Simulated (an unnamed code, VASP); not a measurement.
Sc12C in VASP and in the unnamed code

```
CELL_PARAMETERS angstrom
6.62000 0.00000 0.00000
-4.96500 8.59963 0.00000
0.00000 0.00000 5.27614
ATOMIC_POSITIONS crystal
Sc 0.99710 0.99677 0.96866
Sc 0.18030 0.24045 0.52294
Sc 0.99520 0.33477 0.01444
Sc 0.16038 0.55302 0.49409
Sc 0.00143 0.66171 0.99154
Sc 0.17300 0.88528 0.49043
Sc 0.49323 0.99052 0.98618
Sc 0.66843 0.22629 0.52960
Sc 0.50615 0.33631 0.02100
Sc 0.66786 0.55180 0.50700
Sc 0.48500 0.65646 0.98952
Sc 0.65512 0.88399 0.48885
C 0.01040 0.01378 0.36805
```

Alike in both runs: functional PBE; k mesh 3 × 2 × 3; occupations gaussian, width 0.05 eV; no spin polarisation.

The unnamed code relaxed the structure, and its values are those at the end. VASP's run is a single point on that final structure, the one shown.

|  | VASP | unnamed code |
| --- | --- | --- |
| version | VASP 6.6.1 | unnamed code |
| potentials or method | VASP PAW PBE potentials, release 64 (Sc_sv, C) | scalar-relativistic, plane waves, PAW |
| plane-wave cutoff (eV) | 520 | 420 |
| valence electrons in the cell | 136 | 136 |

```csv
,VASP,unnamed code,unnamed code less VASP
rms of the force components (eV/Å),0.014,0.005,-0.0097
```

The k mesh is coarse, so the values compare programs but aren't converged.

Cost of the runs:

- unnamed code: 27 s of wall time on 2 threads of an Intel Xeon 6975P-C (Granite Rapids), started by `dft run input.yaml --threads 2 --pin off --max-ram 5120MiB --backend cpu --events-out ev --progress --plain --runs-dir out`.

Each time is that of a single run on a host shared with other jobs, which can slow it. The unnamed code's time covers its whole relaxation, of 6 steps. The unnamed code was a development build. These times show the scale of the cost.
